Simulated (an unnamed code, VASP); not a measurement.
# Tl in VASP and in the unnamed code

Contents of INCAR:

```
SYSTEM = Tl
  PREC = Accurate
  ENCUT = 520
  EDIFF = 1E-6
  ISMEAR = 0
  SIGMA = 0.15
  LREAL = .FALSE.
  LASPH = .TRUE.
  NELM = 100
  ALGO = Fast
  ISIF = 2
  LWAVE = .FALSE.
  LCHARG = .FALSE.
  GGA = PE
  IVDW = 12
  NBANDS = 12
```

Contents of KPOINTS:

```
regular mesh
0
G
  20 20 20
  0 0 0
```

Contents of POSCAR:

```
Tl
1.0
   -1.8265509321      1.8265509321      2.1918611185
    1.8265509321     -1.8265509321      2.1918611185
    1.8265509321      1.8265509321     -2.1918611185
Tl
1
Direct
    0.0000000000      0.0000000000      0.0000000000
```

Input for the unnamed code:

```yaml
crystal:
  lattice:
    - [-1.8265509321, 1.8265509321, 2.1918611185]
    - [1.8265509321, -1.8265509321, 2.1918611185]
    - [1.8265509321, 1.8265509321, -2.1918611185]
  atoms:
    - { symbol: Tl, position: [0.0, 0.0, 0.0] }
basis:
  ecutwfc: 420
kpoints:
  mp_grid: { grid: [20, 20, 20] }
hamiltonian:
  xc: pbe
  dispersion: d3bj
scf:
  occupations: { method: gaussian, width: 0.15 }
output:
  forces: true
  stress: true
  eigenvalues: true
```

Alike in both runs: task single point; functional PBE; dispersion D3(BJ); k mesh 20 × 20 × 20; occupations gaussian, width 0.15 eV; no spin polarisation.

```csv
,VASP,unnamed code
version,VASP 6.6.1,unnamed code
potentials or method,"VASP PAW PBE potentials, release 64 (Tl_d)","scalar-relativistic, plane waves, PAW"
plane-wave cutoff (eV),520,420
valence electrons in the cell,13,13
```

|  | VASP | unnamed code | unnamed code less VASP |
| --- | --- | --- | --- |
| gap on the k mesh at the Fermi level (eV) | none | none | - |
| pressure (GPa) | 0.2 | 0.2 | +0.05 |
| traceless stress, the component that is largest in VASP (GPa) | -0.26 | -0.26 | +0.002 |

A gap of «none» marks a metal or a gap that the smearing closes.

Spin-orbit coupling is off throughout.
